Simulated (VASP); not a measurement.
# Si (Fd-3m) in VASP: vibrations by perturbation theory with PBE

Aim: the vibrations by perturbation theory of Si with PBE.

Everything below comes from runs of VASP 6.6.1. Logs are shortened: lines on timing, memory, paths and dates and some standing lists are left out, and cuts for length are marked.

**1. The cell of the first run**

It takes space group Fd-3m (No. 227, cubic). Conventional cell: a = 5.470 Å, b = 5.470 Å, c = 5.470 Å, α = 90.00°, β = 90.00°, γ = 90.00°. Si (site symmetry -43m) has 4 Si at 2.37 Å within 3.1 Å.

**2. Vibrations by perturbation theory, PBE**

The input, INCAR:

```
  ALGO = Normal
  EDIFF = 1E-8
  ENCUT = 500
  GGA = PE
  GGA_COMPAT = F
  IBRION = 8
  ISIF = 2
  ISMEAR = 0
  LASPH = T
  LCHARG = F
  LEPSILON = T
  LREAL = F
  LWAVE = F
  NELM = 120
  NSW = 1
  PREC = Accurate
  SIGMA = 0.01
```

The input, KPOINTS:

```
k-points
0
Gamma
  8 8 8
```

The input, POSCAR:

```
Si
1.0
    0.0000000000      2.7350468813      2.7350468813
    2.7350468813      0.0000000000      2.7350468813
    2.7350468813      2.7350468813      0.0000000000
Si
2
Direct
    0.7500000000      0.7500000000      0.7500000000
    0.5000000000      0.5000000000      0.5000000000
```

Potentials or basis: VASP PAW PBE potentials, release 64 (Si).

Run with:

```sh
$ cat potpaw_PBE.64/Si/POTCAR > POTCAR
$ mpirun -np 1 vasp_std > vasp.out
```

OUTCAR:

```text
EDIFF = 1E-8
   ENCUT = 500
   GGA = PE
   IBRION = 8
   ISIF = 2
   ISMEAR = 0
   LASPH = T
   LEPSILON = T
   LREAL = F
   NELM = 120
   NSW = 1
   PREC = Accurate

 ion  position               nearest neighbor table
   1  0.750  0.750  0.750-   2 2.37   2 2.37   2 2.37   2 2.37
   2  0.500  0.500  0.500-   1 2.37   1 2.37   1 2.37   1 2.37

  LATTYP: Found a face centered cubic cell.
 ALAT       =     5.4700937626

  Lattice vectors:

 A1 = (   0.0000000000,   2.7350468813,   2.7350468813)
 A2 = (   2.7350468813,   0.0000000000,   2.7350468813)
 A3 = (   2.7350468813,   2.7350468813,   0.0000000000)

Analysis of symmetry for initial positions (statically):
=====================================================================
 Subroutine PRICEL returns:
 Original cell was already a primitive cell.

 Routine SETGRP: Setting up the symmetry group for a
 face centered cubic supercell.

 Subroutine GETGRP returns: Found 48 space group operations
 (whereof 24 operations were pure point group operations)
 out of a pool of 48 trial point group operations.

The static configuration has the point symmetry T_d .
 The point group associated with its full space group is O_h .

Analysis of symmetry for dynamics (positions and initial velocities):
=====================================================================
 Subroutine PRICEL returns:
 Original cell was already a primitive cell.

 Routine SETGRP: Setting up the symmetry group for a
 face centered cubic supercell.

 Subroutine GETGRP returns: Found 48 space group operations
 (whereof 24 operations were pure point group operations)
 out of a pool of 48 trial point group operations.

The dynamic configuration has the point symmetry T_d .
 The point group associated with its full space group is O_h .

 Subroutine INISYM returns: Found 48 space group operations
 (whereof 24 operations are pure point group operations),
 and found     1 'primitive' translations

[... 492 lines left out ...]
 MACROSCOPIC STATIC DIELECTRIC TENSOR (including local field effects in DFT)
 ------------------------------------------------------
          14.148008     0.000000    -0.000000
           0.000000    14.148008     0.000000
           0.000000     0.000000    14.148008
 ------------------------------------------------------

 PIEZOELECTRIC TENSOR (including local field effects)  for field in x, y, z        (e  Angst)
          XX          YY          ZZ          XY          YZ          ZX
  --------------------------------------------------------------------------------
  x    -0.00000     0.00000     0.00000     0.00000     0.00000     0.00000
  y    -0.00000     0.00000     0.00000     0.00000     0.00000     0.00000
  z     0.00000     0.00000     0.00000     0.00000     0.00000     0.00000

 PIEZOELECTRIC TENSOR (including local field effects)  for field in x, y, z        (C/m^2)
          XX          YY          ZZ          XY          YZ          ZX
  --------------------------------------------------------------------------------
  x    -0.00000     0.00000     0.00000     0.00000     0.00000     0.00000
  y    -0.00000     0.00000     0.00000     0.00000     0.00000     0.00000
  z     0.00000     0.00000     0.00000     0.00000     0.00000     0.00000

 BORN EFFECTIVE CHARGES (including local field effects) (in |e|, cummulative output)
 ---------------------------------------------------------------------------------
 ion    1
    1     0.00000     0.00000     0.00000
    2     0.00000    -0.00000    -0.00000
    3     0.00000     0.00000    -0.00000
 ion    2
    1    -0.00000    -0.00000    -0.00000
    2     0.00000     0.00000     0.00000
    3    -0.00000    -0.00000     0.00000

 INTERNAL STRAIN TENSOR FOR ION    2 for displacements in x,y,z  (eV/Angst):
          X           Y           Z          XY          YZ          ZX
  --------------------------------------------------------------------------------
  x    -0.00000     0.00000     0.00000     0.00000     8.67626     0.00000
  y     0.00000     0.00000     0.00000     0.00000     0.00000     8.67626
  z     0.00000     0.00000    -0.00000     8.67626     0.00000     0.00000

 SECOND DERIVATIVES (NOT SYMMETRIZED)
 ------------------------------------
               1X          1Y          1Z          2X          2Y          2Z
  1X   -13.050167    0.000000    0.000000   13.050167    0.000000    0.000000
  1Y     0.000000  -13.050167    0.000000    0.000000   13.050167    0.000000
  1Z     0.000000    0.000000  -13.050167    0.000000    0.000000   13.050167
  2X    13.050167    0.000000    0.000000  -13.050167    0.000000    0.000000
  2Y     0.000000   13.050167    0.000000    0.000000  -13.050167    0.000000
  2Z     0.000000    0.000000   13.050167    0.000000    0.000000  -13.050167

 Eigenvectors and eigenvalues of the dynamical matrix
 ----------------------------------------------------

   1 f  =   15.070808 THz    94.692680 2PiTHz  502.708044 cm-1    62.327826 meV
             X         Y         Z           dx          dy          dz
      4.102570  4.102570  4.102570     0.000000   -0.707107    0.000000
      2.735047  2.735047  2.735047     0.000000    0.707107    0.000000
[... 21 lines left out ...]
   6 f  =    0.000000 THz     0.000000 2PiTHz    0.000000 cm-1     0.000000 meV
             X         Y         Z           dx          dy          dz
      4.102570  4.102570  4.102570     0.000000    0.000000    0.707107
      2.735047  2.735047  2.735047     0.000000    0.000000    0.707107

--------------------------------------------------------------------------------------------------------

 MACROSCOPIC STATIC DIELECTRIC TENSOR IONIC CONTRIBUTION
 ------------------------------------------------------
           0.000000    -0.000000     0.000000
          -0.000000     0.000000    -0.000000
           0.000000    -0.000000     0.000000
 ------------------------------------------------------

 ELASTIC MODULI CONTR FROM IONIC RELAXATION (kBar)
 Direction    XX          YY          ZZ          XY          YZ          ZX
 --------------------------------------------------------------------------------
 XX          -0.0000      0.0000      0.0000      0.0000      0.0000      0.0000
 YY           0.0000     -0.0000      0.0000      0.0000      0.0000     -0.0000
 ZZ           0.0000      0.0000     -0.0000      0.0000      0.0000      0.0000
 XY           0.0000      0.0000      0.0000   -225.8580      0.0000      0.0000
 YZ           0.0000      0.0000      0.0000      0.0000   -225.8580      0.0000
 ZX           0.0000     -0.0000      0.0000      0.0000      0.0000   -225.8580
 --------------------------------------------------------------------------------

 PIEZOELECTRIC TENSOR IONIC CONTR  for field in x, y, z        (C/m^2)
          XX          YY          ZZ          XY          YZ          ZX
  --------------------------------------------------------------------------------
  x     0.00000    -0.00000     0.00000    -0.00000    -0.00000    -0.00000
  y     0.00000     0.00000    -0.00000     0.00000     0.00000     0.00000
  z     0.00000    -0.00000    -0.00000     0.00000    -0.00000    -0.00000
```

OSZICAR:

```text
N       E                     dE             d eps       ncg     rms          rms(c)
DAV:   1     0.683825701023E+01    0.68383E+01   -0.33192E+03   464   0.784E+02
DAV:   2    -0.108029883619E+02   -0.17641E+02   -0.16731E+02   736   0.821E+01
DAV:   3    -0.110136019884E+02   -0.21061E+00   -0.21061E+00   592   0.117E+01
DAV:   4    -0.110144861204E+02   -0.88413E-03   -0.88413E-03   752   0.810E-01
DAV:   5    -0.110144866118E+02   -0.49140E-06   -0.49140E-06   592   0.196E-02    0.475E+00
[... 144 lines left out ...]
RMM:   7    -0.173514981299E-01    0.12330E-05   -0.14045E-06  2497   0.964E-04    0.746E-05
RMM:   8    -0.173515631482E-01   -0.65018E-07   -0.72745E-08  2629   0.127E-04    0.451E-05
RMM:   9    -0.173514348280E-01    0.12832E-06    0.90274E-08  2490   0.974E-05    0.806E-06
RMM:  10    -0.173514812891E-01   -0.46461E-07    0.68949E-08  2678   0.130E-05    0.392E-06
RMM:  11    -0.173514728253E-01    0.84638E-08    0.11795E-08  2489   0.746E-06    0.740E-07
 Linear response finished
```

stdout:

```text
POSCAR found type information on POSCAR Si
 POSCAR found :  1 types and       2 ions
 scaLAPACK will be used
 LDA part: xc-table for (Slater+PW92), standard interpolation
 POSCAR, INCAR and KPOINTS ok, starting setup
 FFT: planning ... GRIDC
 FFT: planning ... GRID_SOFT
 FFT: planning ... GRID
 WAVECAR not read
 entering main loop
 Linear response reoptimize wavefunctions to high precision
 Linear response G [H, r] |phi>, progress :
  Direction:   1
 Linear response G [H, r] |phi>, progress :
  Direction:   2
 Linear response G [H, r] |phi>, progress :
  Direction:   3
 Linear response to external field (no local field effect), progress :
  Direction:   1
 dielectric tensor                  component  1 :    18.451    10.538     2.053
 Linear response to external field (no local field effect), progress :
  Direction:   2
 dielectric tensor                  component  2 :    10.538    18.581    -2.252
 Linear response to external field (no local field effect), progress :
  Direction:   3
 dielectric tensor                  component  3 :     2.053    -2.252     7.269
 Linear response to external field, progress :
  Direction:   1
 dielectric tensor                  component  1 :    14.148     7.234     1.775
 Linear response to external field, progress :
  Direction:   2
 dielectric tensor                  component  2 :     6.932    14.148    -1.378
 Linear response to external field, progress :
  Direction:   3
 dielectric tensor                  component  3 :     1.384     4.025    14.148
 Linear response DOF=           1
 Linear response progress:
 first order change of Fermi-energy   0.13284E-03
 force on displaced ion       1 direction 1 : -13.050   0.000   0.000
 Born effective charge ion    1 direction 1 :  -0.097   0.000   0.000
 Born effective charges drift removed
 Linear response finished
```

Run time: 2.1 min. Hardware: 1 thread of Intel Xeon 8481C, shared host; peak memory 0.23 GiB.

What came out:

| Quantity | Value |
| --- | --- |
| Electronic dielectric tensor (diagonal) | 14.15 |
| Born charges (mean of the diagonal) | Si +0.00 e |
| Highest phonon frequency at Γ | 503 cm⁻¹ |

Phonon frequencies in cm⁻¹ (negative: imaginary):
```
              q point        frequencies
(0.000, 0.000, 0.000)  0 0 0 503 503 503
```

Electronic dielectric tensor:
```
14.15  0.00  0.00
 0.00 14.15  0.00
 0.00  0.00 14.15
```

Born effective charge tensors (e):
atom 1, Si
```
0.00 0.00 0.00
0.00 0.00 0.00
0.00 0.00 0.00
```
atom 2, Si
```
0.00 0.00 0.00
0.00 0.00 0.00
0.00 0.00 0.00
```
